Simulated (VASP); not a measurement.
# InGaN2 (P3m1) in VASP: a series of runs

InGaN2 is run at these levels: r2SCAN; tasks: single point.

Everything below comes from runs of VASP 6.6.1. Logs are shortened: lines on timing, memory, paths and dates and some standing lists are left out, and cuts for length are marked.

**1. The cell of the first run**

Symmetry: P3m1, No. 156, trigonal system. The conventional cell has a = 3.330 Å, b = 3.330 Å, c = 5.438 Å, α = 90.00°, β = 90.00°, γ = 120.00°. Within 2.8 Å of In (site symmetry 3m) lie 4 N at 2.08 to 2.15 Å. Within 2.5 Å of Ga (site symmetry 3m) lie 4 N at 1.90 to 2.01 Å. N (site symmetry 3m) has 1 Ga at 1.90 Å and 3 In at 2.08 Å within 2.5 Å. N (site symmetry 3m) has 3 Ga at 2.01 Å and 1 In at 2.15 Å within 2.7 Å.

**2. Single point, r2SCAN**

POSCAR reads:

```
InGaN2
1.0
    3.3298955100      0.0000000000      0.0000000000
   -1.6649477501      2.8837740991      0.0000000000
    0.0000000000      0.0000000000      5.4382829758
In Ga N
1 1 2
Direct
    0.0000000000      0.0000000000      0.9984020000
    0.6666666667      0.3333333333      0.4953560000
    0.6666666667      0.3333333333      0.1456170000
    0.0000000000      0.0000000000      0.6022240000
```

INCAR.step1 reads:

```
PREC = Accurate
ENCUT = 660
ISMEAR = 1
SIGMA = 0.117
LREAL = False
LASPH = True
NELM = 120
NBANDS = 26
GGA = PE
ALGO = Normal
EDIFF = 1E-5
LWAVE = True
LCHARG = False
GGA_COMPAT = False
```

INCAR.step2 reads:

```
PREC = Accurate
ENCUT = 660
EDIFF = 1E-6
ISMEAR = 1
SIGMA = 0.117
LREAL = False
LASPH = True
NELM = 120
ALGO = Normal
ISIF = 2
LWAVE = False
LCHARG = True
METAGGA = R2SCAN
LMIXTAU = True
LELF = True
LVHAR = True
NBANDS = 26
ISTART = 1
GGA_COMPAT = False
```

KPOINTS reads:

```
regular mesh
0
Gamma
  6 6 3
```

Potentials or basis: VASP PAW PBE potentials, release 64 (In_d, Ga_d, N).

The run is started by

```bash
> cat potpaw_PBE.64/In_d/POTCAR potpaw_PBE.64/Ga_d/POTCAR potpaw_PBE.64/N/POTCAR > POTCAR
> cp INCAR.step1 INCAR
> mpirun -np 1 vasp_std > vasp.out
> cp INCAR.step2 INCAR
> mpirun -np 1 vasp_std > vasp.out
```

OUTCAR:

```text
PREC = Accurate
   ENCUT = 660
   EDIFF = 1E-6
   ISMEAR = 1
   LREAL = False
   LASPH = True
   NELM = 120
   ISIF = 2
   METAGGA = R2SCAN
   ISTART = 1

 ion  position               nearest neighbor table
   1  0.000  0.000  0.998-   3 2.08   3 2.08   3 2.08   4 2.15   2 3.32   2 3.32   2 3.32   2 3.34
                             2 3.34   2 3.34
   2  0.667  0.333  0.495-   3 1.90   4 2.01   4 2.01   4 2.01   1 3.32   1 3.32   1 3.32   1 3.34
                             1 3.34   1 3.34
   3  0.667  0.333  0.146-   2 1.90   1 2.08   1 2.08   1 2.08
   4  0.000  0.000  0.602-   2 2.01   2 2.01   2 2.01   1 2.15

  LATTYP: Found a hexagonal cell.
 ALAT       =     3.3298955100
 C/A-ratio  =     1.6331692570

  Lattice vectors:

 A1 = (   3.3298955100,   0.0000000000,   0.0000000000)
 A2 = (  -1.6649477501,   2.8837740991,   0.0000000000)
 A3 = (   0.0000000000,   0.0000000000,   5.4382829758)

Analysis of symmetry for initial positions (statically):
=====================================================================
 Subroutine PRICEL returns:
 Original cell was already a primitive cell.

 Routine SETGRP: Setting up the symmetry group for a
 hexagonal supercell.

 Subroutine GETGRP returns: Found  6 space group operations
 (whereof  6 operations were pure point group operations)
 out of a pool of 24 trial point group operations.

The static configuration has the point symmetry C_3v.

Analysis of symmetry for dynamics (positions and initial velocities):
=====================================================================
 Subroutine PRICEL returns:
 Original cell was already a primitive cell.

 Routine SETGRP: Setting up the symmetry group for a
 hexagonal supercell.

 Subroutine GETGRP returns: Found  6 space group operations
 (whereof  6 operations were pure point group operations)
 out of a pool of 24 trial point group operations.

The dynamic configuration has the point symmetry C_3v.

 Subroutine INISYM returns: Found  6 space group operations
 (whereof  6 operations are pure point group operations),
 and found     1 'primitive' translations

----------------------------------------------------------------------------------------

                                     Primitive cell

  volume of cell :      52.2220

  direct lattice vectors                    reciprocal lattice vectors
     3.329895510  0.000000000  0.000000000     0.300309724  0.173383899  0.000000000
    -1.664947750  2.883774099  0.000000000     0.000000000  0.346767800  0.000000000
     0.000000000  0.000000000  5.438282976     0.000000000  0.000000000  0.183881568

  length of vectors
     3.329895510  3.329895504  5.438282976     0.346767799  0.346767800  0.183881568

  position of ions in fractional coordinates (direct lattice)
     0.000000000  0.000000000  0.998402000
     0.666666667  0.333333333  0.495356000
     0.666666667  0.333333333  0.145617000
     0.000000000  0.000000000  0.602224000

  ion indices of the primitive-cell ions
   primitive index   ion index
                 1           1
                 2           2
                 3           3
                 4           4

----------------------------------------------------------------------------------------

 KPOINTS: regular mesh

Automatic generation of k-mesh.
 Grid dimensions read from file:
 generate k-points for:    6    6    3

 Generating k-lattice:

  Cartesian coordinates                     Fractional coordinates (reciprocal lattice)
     0.050051621  0.028897317  0.000000000     0.166666667  0.000000000  0.000000000
     0.000000000  0.057794633  0.000000000     0.000000000  0.166666667  0.000000000
     0.000000000  0.000000000  0.061293856     0.000000000  0.000000000  0.333333333

  Length of vectors
     0.057794633  0.057794633  0.061293856

  Shift w.r.t. Gamma in fractional coordinates (k-lattice)
     0.000000000  0.000000000  0.000000000

 Subroutine IBZKPT returns following result:
 ===========================================

 Found     17 irreducible k-points:

 Following reciprocal coordinates:
[... 45 lines left out ...]
 cond. band min:       7.1101524076   @ k =   0.0000   0.0000   0.0000
 fundamental gap:      0.8265627235
 Fermi energy:         6.3805288904

 k-point     1 :       0.0000    0.0000    0.0000
  band No.  band energies     occupation
      1     -10.1052      2.00000
      2      -9.6155      2.00000
      3      -7.8089      2.00000
      4      -7.8089      2.00000
      5      -7.8082      2.00000
      6      -7.6569      2.00000
[... 18 lines left out ...]
     25      18.5370      0.00000
     26      18.5370      0.00000

 k-point     2 :       0.1667    0.0000    0.0000
  band No.  band energies     occupation
      1      -9.9739      2.00000
      2      -9.5792      2.00000
      3      -7.7874      2.00000
      4      -7.7763      2.00000
      5      -7.7101      2.00000
      6      -7.6285      2.00000
[... 18 lines left out ...]
     25      17.9608      0.00000
     26      18.5503      0.00000

 k-point     3 :       0.3333    0.0000    0.0000
  band No.  band energies     occupation
      1      -9.8575      2.00000
      2      -9.4589      2.00000
      3      -7.7567      2.00000
      4      -7.7324      2.00000
      5      -7.6647      2.00000
      6      -7.5942      2.00000
[... 18 lines left out ...]
     25      17.7373      0.00000
     26      19.1901      0.00000

 k-point     4 :       0.5000    0.0000    0.0000
  band No.  band energies     occupation
      1      -9.8614      2.00000
      2      -9.3879      2.00000
      3      -7.7504      2.00000
      4      -7.7250      2.00000
      5      -7.6721      2.00000
      6      -7.5671      2.00000
[... 18 lines left out ...]
     25      18.4345      0.00000
     26      19.5762      0.00000
[... 293 lines left out ...]
      1      -9.8290      2.00000
      2      -9.3342      2.00000
      3      -7.7368      2.00000
      4      -7.7171      2.00000
      5      -7.6785      2.00000
      6      -7.5853      2.00000
[... 18 lines left out ...]
     25      17.9911      0.00000
     26      19.0705      0.00000

 k-point    16 :      -0.1667    0.5000    0.3333
  band No.  band energies     occupation
      1      -9.8276      2.00000
      2      -9.3352      2.00000
      3      -7.7449      2.00000
      4      -7.7162      2.00000
      5      -7.6630      2.00000
      6      -7.5908      2.00000
[... 18 lines left out ...]
     25      17.7611      0.00000
     26      19.3179      0.00000

 k-point    17 :       0.3333    0.3333    0.3333
  band No.  band energies     occupation
      1      -9.8219      2.00000
      2      -9.3054      2.00000
      3      -7.7296      2.00000
      4      -7.7029      2.00000
      5      -7.6584      2.00000
      6      -7.6042      2.00000
[... 18 lines left out ...]
     25      18.6582      0.00000
     26      19.4586      0.00000

------------------------ aborting loop because EDIFF is reached ----------------------------------------

  FORCE on cell =-STRESS in cart. coord.  units (eV):
  Direction    XX          YY          ZZ          XY          YZ          ZX
  --------------------------------------------------------------------------------------
  -------------------------------------------------------------------------------------
  Total        1.8639860      1.8639860      2.1689522      0.0000000      0.0000000      0.0000000
  in kB       57.1872993     57.1872991     66.5436950      0.0000001      0.0000000      0.0000000
  external PRESSURE =      60.3060978 kB  Pullay stress =       0.0000000 kB

 VOLUME and BASIS-vectors are now :
 -----------------------------------------------------------------------------
  energy-cutoff  :      660.00
  volume of cell :       52.22
      direct lattice vectors                 reciprocal lattice vectors
     3.329895510  0.000000000  0.000000000     0.300309724  0.173383899  0.000000000
    -1.664947750  2.883774099  0.000000000     0.000000000  0.346767800  0.000000000
     0.000000000  0.000000000  5.438282976     0.000000000  0.000000000  0.183881568

 POSITION                                       TOTAL-FORCE (eV/Angst)
 -----------------------------------------------------------------------------------
      0.00000      0.00000      5.42959        -0.000000     -0.000000     -0.155206
      1.66495      0.96126      2.69389         0.000000      0.000000      0.156786
      1.66495      0.96126      0.79191        -0.000000     -0.000000      0.024035
      0.00000      0.00000      3.27506         0.000000     -0.000000     -0.025615
 -----------------------------------------------------------------------------------
    total drift:                               -0.000001     -0.000001      0.003132

  FREE ENERGIE OF THE ION-ELECTRON SYSTEM (eV)
  ---------------------------------------------------
  free  energy   TOTEN  =       -53.4778725519 eV

  energy  without entropy=      -53.4780236184  energy(sigma->0) =      -53.47792291
```

Run time: 3.4 min. Hardware: 1 thread of Intel Xeon 8259CL, shared host; peak memory 0.21 GiB.

What came out:

| Property | Result |
| --- | --- |
| Free energy | -53.4779 eV |
| Pressure | 6.0 GPa |
| Largest force | 0.157 eV/Å |
| Band gap on the k mesh | 0.83 eV |

Forces in eV/Å, atoms in the order of the input:
```
In   0.000  0.000 -0.155
Ga   0.000  0.000  0.157
N    0.000  0.000  0.024
N    0.000  0.000 -0.026
```

Levels at points of the mesh, in eV from the valence-band top:
```
           k point  band 15  band 16  band 17  band 18  band 19  band 20  band 21  band 22
(0.00, 0.00, 0.00)    -1.30    -0.30     0.00     0.00     0.83     3.94     8.29     9.85
(0.50, 0.00, 0.00)    -4.08    -2.87    -2.24    -0.97     4.59     5.58     5.63     8.41
```

Caveat: the cell stands under pressure; the PAW data sets were made with another functional, which shifts forces and pressure a little; spin-orbit coupling is left out, which moves the levels of the heavy elements.

**3. Single point, r2SCAN**

This run uses another cell than the first one, of 13.33 Å³/atom.

POSCAR reads:

```
InGaN2
1.0
    3.3533462511      0.0000000000      0.0000000000
   -1.6766731206      2.9040830365      0.0000000000
    0.0000000000      0.0000000000      5.4765820050
In Ga N
1 1 2
Direct
    0.0000000000      0.0000000000      0.9984020000
    0.6666666667      0.3333333333      0.4953560000
    0.6666666667      0.3333333333      0.1456170000
    0.0000000000      0.0000000000      0.6022240000
```

INCAR.step1 reads:

```
SYSTEM = InGaN2
ALGO = Normal ; EDIFF = 1E-5
ENCUT = 660 ; GGA = PE
GGA_COMPAT = .FALSE. ; ISMEAR = 1
LASPH = .TRUE. ; LCHARG = .FALSE.
LREAL = .FALSE. ; LWAVE = .TRUE.
NBANDS = 26 ; NELM = 120
PREC = Accurate ; SIGMA = 0.104
```

INCAR.step2 reads:

```
SYSTEM = InGaN2
ALGO = Normal ; EDIFF = 1E-6
ENCUT = 660 ; GGA_COMPAT = .FALSE.
ISIF = 2 ; ISMEAR = 1
ISTART = 1 ; LASPH = .TRUE.
LCHARG = .FALSE. ; LMIXTAU = .TRUE.
LREAL = .FALSE. ; LWAVE = .FALSE.
METAGGA = R2SCAN ; NBANDS = 26
NELM = 120 ; PREC = Accurate
SIGMA = 0.104
```

KPOINTS reads:

```
k-points
0
G
  6 6 3
  0 0 0
```

Potentials or basis: VASP PAW PBE potentials, release 64 (In_d, Ga_d, N).

The run is started by

```bash
> cat potpaw_PBE.64/In_d/POTCAR potpaw_PBE.64/Ga_d/POTCAR potpaw_PBE.64/N/POTCAR > POTCAR
> cp INCAR.step1 INCAR
> mpirun -np 1 vasp_std > vasp.out
> cp INCAR.step2 INCAR
> mpirun -np 1 vasp_std > vasp.out
```

It took 3.6 min on 1 thread of Intel Xeon 8259CL, shared host; peak memory 0.22 GiB.

The run converged. Its results:

| Quantity | Value |
| --- | --- |
| Free energy | -53.5071 eV |
| Pressure | 2.2 GPa |
| Largest force | 0.085 eV/Å |
| Band gap on the k mesh | 0.73 eV |

Forces on the atoms (eV/Å):
```
In   0.000  0.000 -0.080
Ga   0.000  0.000  0.085
N    0.000  0.000 -0.004
N    0.000  0.000  0.000
```

Stress tensor (GPa, compression positive):
```
1.97 0.00 0.00
0.00 1.97 0.00
0.00 0.00 2.62
```

Levels at points of the mesh, in eV from the valence-band top:
| k point | band 15 | band 16 | band 17 | band 18 | band 19 | band 20 | band 21 | band 22 |
| --- | --- | --- | --- | --- | --- | --- | --- | --- |
| (0.00, 0.00, 0.00) | -1.26 | -0.30 | 0.00 | 0.00 | 0.73 | 3.83 | 8.19 | 9.74 |
| (0.50, 0.00, 0.00) | -3.99 | -2.79 | -2.18 | -0.94 | 4.51 | 5.49 | 5.58 | 8.26 |

Caveat: semilocal functionals underestimate gaps, and a narrow one can read as zero; the PAW data sets were made with another functional, which shifts forces and pressure a little; spin-orbit coupling is left out, which moves the levels of the heavy elements.

**4. Single point, r2SCAN**

This run uses another cell than the first one, of 13.61 Å³/atom.

POSCAR reads:

```
InGaN2
1.0
    3.3764735077      0.0000000000      0.0000000000
   -1.6882367489      2.9241118283      0.0000000000
    0.0000000000      0.0000000000      5.5143527297
In Ga N
1 1 2
Direct
    0.0000000000      0.0000000000      0.9984020000
    0.6666666667      0.3333333333      0.4953560000
    0.6666666667      0.3333333333      0.1456170000
    0.0000000000      0.0000000000      0.6022240000
```

INCAR.step1 reads:

```
  PREC = Accurate
  ENCUT = 660
  ISMEAR = 1
  SIGMA = 0.0903
  LREAL = F
  LASPH = T
  NELM = 120
  NBANDS = 26
  GGA = PE
  ALGO = Normal
  EDIFF = 1E-5
  LWAVE = T
  LCHARG = F
  GGA_COMPAT = F
```

INCAR.step2 reads:

```
  PREC = Accurate
  ENCUT = 660
  EDIFF = 1E-6
  ISMEAR = 1
  SIGMA = 0.0903
  LREAL = F
  LASPH = T
  NELM = 120
  ALGO = Normal
  ISIF = 2
  LWAVE = F
  LCHARG = F
  METAGGA = R2SCAN
  LMIXTAU = T
  NBANDS = 26
  ISTART = 1
  GGA_COMPAT = F
```

KPOINTS reads:

```
regular mesh
0
Gamma
  6 6 3
```

The run is started by

```bash
> cat potpaw_PBE.64/In_d/POTCAR potpaw_PBE.64/Ga_d/POTCAR potpaw_PBE.64/N/POTCAR > POTCAR
> cp INCAR.step1 INCAR
> mpirun -np 1 vasp_std > vasp.out
> cp INCAR.step2 INCAR
> mpirun -np 1 vasp_std > vasp.out
```

Run time: 3.9 min. Hardware: 1 thread of Intel Xeon 8259CL, shared host; peak memory 0.22 GiB.

The run converged. Its results:

```
Free energy            : -53.5112 eV
Pressure               : -1.2 GPa
Largest force          : 0.028 eV/Å
Band gap on the k mesh : 0.64 eV
```

Forces in eV/Å, atoms in the order of the input:
```
In   0.000  0.000 -0.011
Ga   0.000  0.000  0.017
N    0.000  0.000 -0.028
N    0.000  0.000  0.022
```

Stress tensor (GPa, compression positive):
```
-1.38  0.00  0.00
 0.00 -1.38  0.00
 0.00  0.00 -0.96
```

Levels at points of the mesh, in eV from the valence-band top:
```tsv
k point	band 16	band 17	band 18	band 19	band 20	band 21
(0.00, 0.00, 0.00)	-0.29	0.00	0.00	0.64	3.73	8.09
(0.50, 0.00, 0.00)	-2.71	-2.12	-0.91	4.43	5.39	5.53
```

Caveat: semilocal functionals underestimate gaps, and a narrow one can read as zero; the PAW data sets were made with another functional, which shifts forces and pressure a little; spin-orbit coupling is left out, which moves the levels of the heavy elements.

**5. Single point, r2SCAN**

This run uses another cell than the first one, of 13.89 Å³/atom.

POSCAR reads:

```
InGaN2
1.0
    3.3992882100      0.0000000000      0.0000000000
   -1.6996441000      2.9438699400      0.0000000000
    0.0000000000      0.0000000000      5.5516130000
In Ga N
1 1 2
Direct
    0.0000000000      0.0000000000      0.9984020000
    0.6666666667      0.3333333333      0.4953560000
    0.6666666667      0.3333333333      0.1456170000
    0.0000000000      0.0000000000      0.6022240000
```

INCAR.step1 reads:

```
SYSTEM = InGaN2
  PREC = Accurate
  ENCUT = 660
  ISMEAR = 1
  SIGMA = 0.077
  LREAL = .FALSE.
  LASPH = .TRUE.
  NELM = 120
  NBANDS = 26
  GGA = PE
  ALGO = Normal
  EDIFF = 1E-5
  LWAVE = .TRUE.
  LCHARG = .FALSE.
  GGA_COMPAT = .FALSE.
```

INCAR.step2 reads:

```
SYSTEM = InGaN2
  PREC = Accurate
  ENCUT = 660
  EDIFF = 1E-6
  ISMEAR = 1
  SIGMA = 0.077
  LREAL = .FALSE.
  LASPH = .TRUE.
  NELM = 120
  ALGO = Normal
  ISIF = 2
  LWAVE = .FALSE.
  LCHARG = .FALSE.
  METAGGA = R2SCAN
  LMIXTAU = .TRUE.
  NBANDS = 26
  ISTART = 1
  GGA_COMPAT = .FALSE.
```

KPOINTS reads:

```
regular mesh
0
G
  6 6 3
  0 0 0
```

The run is started by

```bash
> cat potpaw_PBE.64/In_d/POTCAR potpaw_PBE.64/Ga_d/POTCAR potpaw_PBE.64/N/POTCAR > POTCAR
> cp INCAR.step1 INCAR
> mpirun -np 1 vasp_std > vasp.out
> cp INCAR.step2 INCAR
> mpirun -np 1 vasp_std > vasp.out
```

It took 2.9 min on 1 thread of Intel Xeon 8259CL, shared host; peak memory 0.22 GiB.

It converged, with:

* Free energy: -53.4929 eV
* Pressure: -4.3 GPa
* Largest force: 0.054 eV/Å
* Band gap on the k mesh: 0.54 eV

Forces in eV/Å, atoms in the order of the input:
```
In   0.000  0.000  0.054
Ga   0.000  0.000 -0.046
N    0.000  0.000 -0.051
N    0.000  0.000  0.043
```

Stress tensor (GPa, compression positive):
```
-4.34  0.00  0.00
 0.00 -4.34  0.00
 0.00  0.00 -4.15
```

Levels at points of the mesh, in eV from the valence-band top:
| k point | band 15 | band 16 | band 17 | band 18 | band 19 | band 20 | band 21 | band 22 |
| --- | --- | --- | --- | --- | --- | --- | --- | --- |
| (0.00, 0.00, 0.00) | -1.19 | -0.29 | 0.00 | 0.00 | 0.54 | 3.62 | 8.00 | 9.53 |
| (0.50, 0.00, 0.00) | -3.82 | -2.64 | -2.06 | -0.89 | 4.35 | 5.30 | 5.49 | 7.96 |

Caveat: the cell stands under tension; semilocal functionals underestimate gaps, and a narrow one can read as zero; the PAW data sets were made with another functional, which shifts forces and pressure a little; spin-orbit coupling is left out, which moves the levels of the heavy elements.

**6. The runs side by side**

```csv
cell,smearing,gap on the mesh (eV),pressure (GPa),largest force (eV/Å)
"a = 3.330, b = 3.330, c = 5.438 Å, angles 90.0, 90.0, 120.0°, 4 atoms",methfessel-paxton 0.117 eV,0.83,6.0,0.16
"a = 3.353, b = 3.353, c = 5.477 Å, angles 90.0, 90.0, 120.0°, 4 atoms",methfessel-paxton 0.104 eV,0.73,2.2,0.08
"a = 3.376, b = 3.376, c = 5.514 Å, angles 90.0, 90.0, 120.0°, 4 atoms",methfessel-paxton 0.0903 eV,0.64,-1.2,0.03
"a = 3.399, b = 3.399, c = 5.552 Å, angles 90.0, 90.0, 120.0°, 4 atoms",methfessel-paxton 0.077 eV,0.54,-4.3,0.05
```

Alike in all rows: task single point; level r2SCAN; potentials or basis VASP PAW PBE potentials, release 64 (In_d, Ga_d, N); no spin polarisation; k mesh 6 × 6 × 3; cutoff (eV) 660.

Caveats: the PAW data sets were made with another functional, which shifts forces and pressure a little; spin-orbit coupling is left out, which moves the levels of the heavy elements; semilocal functionals underestimate gaps, and a narrow one can read as zero (at least some runs); the cell stands under pressure (at least some runs); the cell stands under tension (at least some runs).

Total energies depend on the potentials used, so only differences within one code and one set of settings carry meaning.
